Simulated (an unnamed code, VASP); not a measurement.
**ZnF2 in VASP and in the unnamed code**

File POSCAR:

```
ZnF2
1.0
    4.7025063948      0.0000000000      0.0000000000
    0.0000000000      4.7025063948      0.0000000000
    0.0000000000      0.0000000000      3.1273502799
Zn F
2 4
Direct
    0.5000000000      0.5000000000      0.5000000000
    0.0000000000      0.0000000000      0.0000000000
    0.6968813135      0.6968813135      0.0000000000
    0.8031186865      0.1968813135      0.5000000000
    0.3031186865      0.3031186865      0.0000000000
    0.1968813135      0.8031186865      0.5000000000
```

The input INCAR.step1:

```
SYSTEM = ZnF2
  PREC = Accurate
  ENCUT = 660
  ISMEAR = 0
  SIGMA = 0.02
  LREAL = .False.
  LASPH = .True.
  NELM = 120
  NBANDS = 35
  GGA = PE
  ALGO = Normal
  EDIFF = 1E-5
  LWAVE = .True.
  LCHARG = .False.
  GGA_COMPAT = .False.
```

The input INCAR.step2:

```
SYSTEM = ZnF2
  PREC = Accurate
  ENCUT = 660
  EDIFF = 1E-6
  ISMEAR = 0
  SIGMA = 0.02
  LREAL = .False.
  LASPH = .True.
  NELM = 120
  ALGO = Normal
  ISIF = 2
  LWAVE = .False.
  LCHARG = .True.
  METAGGA = R2SCAN
  LMIXTAU = .True.
  LELF = .True.
  LVHAR = .True.
  NBANDS = 35
  ISTART = 1
  GGA_COMPAT = .False.
```

The input KPOINTS:

```
regular mesh
0
Gamma
  6 6 8
  0 0 0
```

Input for the unnamed code:

```yaml
crystal:
  lattice:
    - [4.7025063792, 0.0, 0.0]
    - [0.0, 4.7025063792, 0.0]
    - [0.0, 0.0, 3.1273502938]
  atoms:
    - { symbol: Zn, position: [0.5, 0.5, 0.5] }
    - { symbol: Zn, position: [0.0, 0.0, 0.0] }
    - { symbol: F, position: [0.6968813123, 0.6968813123, 0.0] }
    - { symbol: F, position: [0.8031186877, 0.1968813123, 0.5] }
    - { symbol: F, position: [0.3031186877, 0.3031186877, 0.0] }
    - { symbol: F, position: [0.1968813123, 0.8031186877, 0.5] }
basis:
  ecutwfc: 500
kpoints:
  mp_grid: { grid: [6, 6, 8] }
hamiltonian:
  xc: r2scan
scf:
  occupations: { method: gaussian, width: 0.02 }
output:
  forces: true
  stress: true
  eigenvalues: true
```

Alike in both runs: task single point; functional r2SCAN; k mesh 6 × 6 × 8; occupations gaussian, width 0.02 eV; no spin polarisation.

```csv
,VASP,unnamed code
version,VASP 6.6.1,unnamed code
potentials or method,"VASP PAW PBE potentials, release 64 (Zn, F)","scalar-relativistic, plane waves, PAW"
plane-wave cutoff (eV),660,500
valence electrons in the cell,52,52
```

```tsv
	VASP	unnamed code	unnamed code less VASP
gap on the k mesh at the Fermi level (eV)	4.22	4.28	+0.059
least direct gap on the mesh (eV)	4.22	4.28	+0.059
pressure (GPa)	0.3	0.0	-0.33
traceless stress, the component that is largest in VASP (GPa)	0.14	-0.02	-0.161
rms of the force components (eV/Å)	0.005	0.002	-0.0029
```

VASP's potentials were made for PBE, not for r2SCAN. Atom by atom the forces differ by 0.007 eV/Å (rms over components). The functional is the same, so the differences come from potentials, cutoffs and numerics.

Cost of the runs:

- unnamed code: 28 s of wall time on 1 thread of an Arm Neoverse N1, started by `dft run input.yaml --threads 1 --pin off --max-ram 2560MiB --backend cpu --events-out ev --progress --plain --runs-dir out`.

Each run was timed once on a shared host, so it is rough. A time includes anything else that the run computed. The unnamed code was a development build. These times show the scale of the cost.
